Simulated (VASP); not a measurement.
# BaO (I4/mmm) in VASP: a series of runs, part 2 of 3

VASP 6.6.1. The steps go on from the part before.

## Step 3: Electric field gradients, LDA (zz strain of +1 %)

Input file INCAR:

```
ALGO = Normal
EDIFF = 1E-8
ENCUT = 520
GGA_COMPAT = F
ISIF = 2
ISMEAR = -1
LASPH = T
LCHARG = F
LEFG = T
LREAL = F
LWAVE = F
NBANDS = 15
NELM = 120
PREC = Accurate
SIGMA = 0.02
```

Input file KPOINTS:

```
k-points
0
Gamma
  8 8 8
```

Input file POSCAR:

```
BaO
1.0
    0.0000000000      2.7500000000      2.7775000000
    2.7500000000      0.0000000000      2.7775000000
    2.7500000000      2.7500000000      0.0000000000
Ba O
1 1
Direct
    0.0000000000      0.0000000000      0.0000000000
    0.5000000000      0.5000000000      0.5000000000
```

Potentials or basis: VASP PAW LDA potentials, release 64 (Ba_sv, O).

Launch:

```
$ cat potpaw_LDA.64/Ba_sv/POTCAR potpaw_LDA.64/O/POTCAR > POTCAR
$ mpirun -np 1 vasp_std > vasp.out
```

OUTCAR:

```text
EDIFF = 1E-8
   ENCUT = 520
   ISIF = 2
   ISMEAR = -1
   LASPH = T
   LREAL = F
   NELM = 120
   PREC = Accurate

 ion  position               nearest neighbor table
   1  0.000  0.000  0.000-   2 2.75   2 2.75   2 2.75   2 2.75   2 2.78   2 2.78
   2  0.500  0.500  0.500-   1 2.75   1 2.75   1 2.75   1 2.75   1 2.78   1 2.78

  LATTYP: Found a body centered tetragonal cell.
 ALAT       =     3.8890872965
 C/A-ratio  =     1.4283556980

  Lattice vectors:

 A1 = (  -2.7500000000,   0.0000000000,   2.7775000000)
 A2 = (   2.7500000000,   0.0000000000,   2.7775000000)
 A3 = (   0.0000000000,   2.7500000000,  -2.7775000000)

Analysis of symmetry for initial positions (statically):
=====================================================================
 Subroutine PRICEL returns:
 Original cell was already a primitive cell.

 Routine SETGRP: Setting up the symmetry group for a
 body centered tetragonal supercell.

 Subroutine GETGRP returns: Found 16 space group operations
 (whereof 16 operations were pure point group operations)
 out of a pool of 16 trial point group operations.

The static configuration has the point symmetry D_4h.

Analysis of symmetry for dynamics (positions and initial velocities):
=====================================================================
 Subroutine PRICEL returns:
 Original cell was already a primitive cell.

 Routine SETGRP: Setting up the symmetry group for a
 body centered tetragonal supercell.

 Subroutine GETGRP returns: Found 16 space group operations
 (whereof 16 operations were pure point group operations)
 out of a pool of 16 trial point group operations.

The dynamic configuration has the point symmetry D_4h.

 Subroutine INISYM returns: Found 16 space group operations
[... 167 lines left out ...]
     14       8.6259      0.00000
[... 401 lines left out ...]
      2     -13.6923      2.00000
      3      -8.8891      2.00000
      4      -8.8565      2.00000
      5      -8.8180      2.00000
      6      -0.0466      2.00000
      7       0.4130      2.00000
      8       0.5935      2.00000
      9       5.6320      0.00000
     10       7.5341      0.00000
     11       8.5844      0.00000
     12       8.8328      0.00000
     13      10.7150      0.00000
     14      11.1489      0.00000
     15      15.6491      0.00000

 [... further k-points ...]
[... 5 lines left out ...]
  --------------------------------------------------------------------------------------
  -------------------------------------------------------------------------------------
  Total       -0.3500877     -0.3500877     -0.6018367      0.0000000     -0.0000000      0.0000000
  in kB      -13.3517421    -13.3517421    -22.9530182      0.0000000     -0.0000000      0.0000000
  external PRESSURE =     -16.5521674 kB  Pullay stress =       0.0000000 kB

 VOLUME and BASIS-vectors are now :
 -----------------------------------------------------------------------------
  energy-cutoff  :      520.00
  volume of cell :       42.01
      direct lattice vectors                 reciprocal lattice vectors
     0.000000000  2.750000000  2.777500000    -0.181818182  0.181818182  0.180018002
     2.750000000  0.000000000  2.777500000     0.181818182 -0.181818182  0.180018002
     2.750000000  2.750000000  0.000000000     0.181818182  0.181818182 -0.180018002

 POSITION                                       TOTAL-FORCE (eV/Angst)
 -----------------------------------------------------------------------------------
      0.00000      0.00000      0.00000         0.000000      0.000000     -0.000000
      2.75000      2.75000      2.77750         0.000000      0.000000      0.000000
 -----------------------------------------------------------------------------------
    total drift:                                0.000000      0.000000      0.000000

  FREE ENERGIE OF THE ION-ELECTRON SYSTEM (eV)
  ---------------------------------------------------
  free  energy   TOTEN  =       -13.1056939202 eV

  energy  without entropy=      -13.1056939202  energy(sigma->0) =      -13.10569392

 Electric field gradients (V/A^2)
---------------------------------------------------------------------
 ion       V_xx      V_yy      V_zz      V_xy      V_xz      V_yz
---------------------------------------------------------------------
   1      -8.232    -8.232    16.464    -0.000    -0.000    -0.000
   2      -1.991    -1.991     3.983    -0.001    -0.000    -0.000
---------------------------------------------------------------------

 Electric field gradients after diagonalization (V/A^2)
 (convention: |V_zz| > |V_xx| > |V_yy|)
----------------------------------------------------------------------
 ion       V_xx      V_yy      V_zz     asymmetry (V_yy - V_xx)/ V_zz
----------------------------------------------------------------------
   1      -8.232    -8.232    16.464       0.000
   2      -1.992    -1.991     3.983       0.000
----------------------------------------------------------------------

           NMR quadrupolar parameters

 Cq : quadrupolar parameter    Cq=e*Q*V_zz/h
 eta: asymmetry parameters     (V_yy - V_xx)/ V_zz
 Q  : nuclear electric quadrupole moment in mb (millibarn)
----------------------------------------------------------------------
 ion       Cq(MHz)       eta       Q (mb)
----------------------------------------------------------------------
   1       0.040       0.000       1.000
   2       0.010       0.000       1.000
----------------------------------------------------------------------
```

OSZICAR:

```text
N       E                     dE             d eps       ncg     rms          rms(c)
DAV:   1     0.767426861176E+02    0.76743E+02   -0.78259E+03  1770   0.989E+02
DAV:   2    -0.117676079196E+02   -0.88510E+02   -0.78873E+02  2411   0.201E+02
DAV:   3    -0.156256309007E+02   -0.38580E+01   -0.38347E+01  2198   0.419E+01
DAV:   4    -0.156788870307E+02   -0.53256E-01   -0.53249E-01  2088   0.500E+00
DAV:   5    -0.156800752109E+02   -0.11882E-02   -0.11882E-02  2247   0.632E-01    0.943E+00
DAV:   6    -0.134509249925E+02    0.22292E+01   -0.84115E+00  1868   0.216E+01    0.644E+00
DAV:   7    -0.131704737643E+02    0.28045E+00   -0.71214E-01  2002   0.642E+00    0.225E+00
DAV:   8    -0.131079048538E+02    0.62569E-01   -0.10834E-01  2295   0.300E+00    0.594E-01
DAV:   9    -0.131056479545E+02    0.22569E-02   -0.97546E-03  2071   0.855E-01    0.192E-01
DAV:  10    -0.131057215595E+02   -0.73605E-04   -0.12062E-03  1987   0.280E-01    0.671E-02
DAV:  11    -0.131057029269E+02    0.18633E-04   -0.16589E-04  1987   0.118E-01    0.323E-02
DAV:  12    -0.131056940455E+02    0.88814E-05   -0.79788E-06  2204   0.268E-02    0.359E-03
DAV:  13    -0.131056939180E+02    0.12753E-06   -0.79415E-07  2036   0.614E-03    0.146E-03
DAV:  14    -0.131056939684E+02   -0.50398E-07   -0.13183E-07  2141   0.305E-03    0.130E-03
DAV:  15    -0.131056939209E+02    0.47480E-07   -0.71240E-08  2015   0.231E-03    0.928E-05
DAV:  16    -0.131056939202E+02    0.69281E-09   -0.31508E-09  1068   0.450E-04
   1 F= -.13105694E+02 E0= -.13105694E+02  d E =-.331565E-12
```

stdout:

```text
POSCAR found type information on POSCAR BaO
 POSCAR found :  2 types and       2 ions
 scaLAPACK will be used
 LDA part: xc-table for (Slater(with rela. corr.)+CA(PZ))
 , standard interpolation
 POSCAR, INCAR and KPOINTS ok, starting setup
 FFT: planning ... GRIDC
 FFT: planning ... GRID_SOFT
 FFT: planning ... GRID
 WAVECAR not read
 entering main loop
ion   1

ion   2
```

Run time: 27 s. Hardware: 1 thread of Intel Xeon Platinum 8559C (Emerald Rapids), shared host; peak memory 0.17 GiB.

What came out:

```yaml
Free_energy: -13.1057 eV
Pressure: -1.7 GPa
Band_gap_on_the_k_mesh: 1.75 eV, direct
```

Electric field gradients, principal values (V/Å²):
```tsv
atom	least	middle	greatest (by size)
1 Ba	-8.232	-8.232	16.464
2 O	-1.991	-1.992	3.983
```

Caveat: the cell differs from its parent crystal (zz strain of +1 %); without QUAD_EFG the Cq values of the log hold for a quadrupole moment of 1 mb, not for the nuclei; spin-orbit coupling is left out, which moves the levels of the heavy elements. A k mesh can miss the band edges.

[end of part 2 of 3]
